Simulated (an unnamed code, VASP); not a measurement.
WS in VASP and in the unnamed code

File POSCAR:

```
WS
1.0
    0.0000000000      2.5356383981      2.5356383981
    2.5356383981      0.0000000000      2.5356383981
    2.5356383981      2.5356383981      0.0000000000
W S
1 1
Direct
    0.0000000000      0.0000000000      0.0000000000
    0.2500000000      0.2500000000      0.2500000000
```

Contents of INCAR.step1:

```
SYSTEM = WS
PREC = Accurate ; ENCUT = 600
ISMEAR = 0 ; SIGMA = 0.1
LREAL = .False. ; LASPH = .True.
NELM = 150 ; ISPIN = 2
MAGMOM = 0.87 0 ; LMAXMIX = 4
LDAU = .True. ; LDAUTYPE = 2
LDAUL = 2 -1 ; LDAUU = 6.2 0
LDAUJ = 0 0 ; GGA = PE
ALGO = Normal ; EDIFF = 1E-4
LWAVE = .True. ; LCHARG = .False.
```

Contents of INCAR.step2:

```
SYSTEM = WS
PREC = Accurate ; ENCUT = 600
EDIFF = 1E-6 ; ISMEAR = 0
SIGMA = 0.1 ; LREAL = .False.
LASPH = .True. ; NELM = 150
ALGO = Normal ; ISIF = 3
LWAVE = .False. ; LCHARG = .False.
ISPIN = 2 ; MAGMOM = 0.87 0
LORBIT = 11 ; LMAXMIX = 4
LDAU = .True. ; LDAUTYPE = 2
LDAUL = 2 -1 ; LDAUU = 6.2 0
LDAUJ = 0 0 ; LDAUPRINT = 1
METAGGA = R2SCAN ; LMIXTAU = .True.
IBRION = 2 ; NSW = 100
EDIFFG = -0.05 ; ISTART = 1
```

Contents of KPOINTS:

```
regular mesh
0
Gamma
  6 6 6
  0 0 0
```

Input for the unnamed code:

```yaml
crystal:
  lattice:
    - [0.0, 2.5356383981, 2.5356383981]
    - [2.5356383981, 0.0, 2.5356383981]
    - [2.5356383981, 2.5356383981, 0.0]
  atoms:
    - { symbol: W, position: [0.0, 0.0, 0.0], spin: 0.87 }
    - { symbol: S, position: [0.25, 0.25, 0.25] }
basis:
  ecutwfc: 500
kpoints:
  mp_grid: { grid: [6, 6, 6] }
hamiltonian:
  xc: r2scan
  hubbard: { sites: [{ species: W, l: d, u_eff: 6.2 }] }
scf:
  occupations: { method: gaussian, width: 0.1 }
output:
  forces: true
  stress: true
  eigenvalues: true
  populations: true
magnetization:
  spin_polarized: true
relax:
  adjacent_minimum: "off"
  f_tol: 0.05
  max_steps: 80
  cell: { stress_tol: 0.5 }
```

Alike in both runs: task relaxation of cell and atoms; functional r2SCAN; k mesh 6 × 6 × 6; occupations gaussian, width 0.1 eV; collinear spin; Hubbard terms W d U = 6.2 eV.

```csv
,VASP,unnamed code
version,VASP 6.6.1,unnamed code
potentials or method,"VASP PAW PBE potentials, release 64 (W_sv, S), cutoff 600 eV","scalar-relativistic, plane waves, PAW"
valence electrons in the cell,20,20
```

VASP gave:

| Quantity | Value |
| --- | --- |
| gap on the k mesh at the Fermi level, each at its own relaxed structure (eV) | none |
| net moment per atom (μB) | 0.73 |
| size of the moment on the site where the two differ most (μB) | 1.35 |
| relaxed volume (Å³/atom) | 20.74 |
| relaxed cell length with the largest relative difference (Å) | 3.885 |

Problem. Which values does the unnamed code return?

Solution. gap on the k mesh at the Fermi level, each at its own relaxed structure (eV): none; net moment per atom (μB): 0.76; size of the moment on the site where the two differ most (μB): 0.94; relaxed volume (Å³/atom): 20.34; relaxed cell length with the largest relative difference (Å): 3.861.

VASP's potentials were made for PBE, not for r2SCAN. Site moments also hang on the region over which each program counts them. The programs project onto different local orbitals, so the same U acts differently, and such runs can settle in different states. A gap of «none» marks a metal or a gap that the smearing closes. The unnamed code's warnings: filled band counts differ across k points.

Neither program's run includes spin-orbit coupling. Noted on VASP's run: the volume moved by over 15 %.

Run times:

- unnamed code: 44 s of wall time on 1 thread of an Intel Xeon Platinum 8375C (Ice Lake), started by `dft run input.yaml --threads 1 --pin off --max-ram 2560MiB --backend cpu --events-out ev --progress --plain --runs-dir out`.

Each time is that of a single run on a shared host, so it is rough. The unnamed code's time covers its whole relaxation, of 5 steps. The unnamed code was a development build.
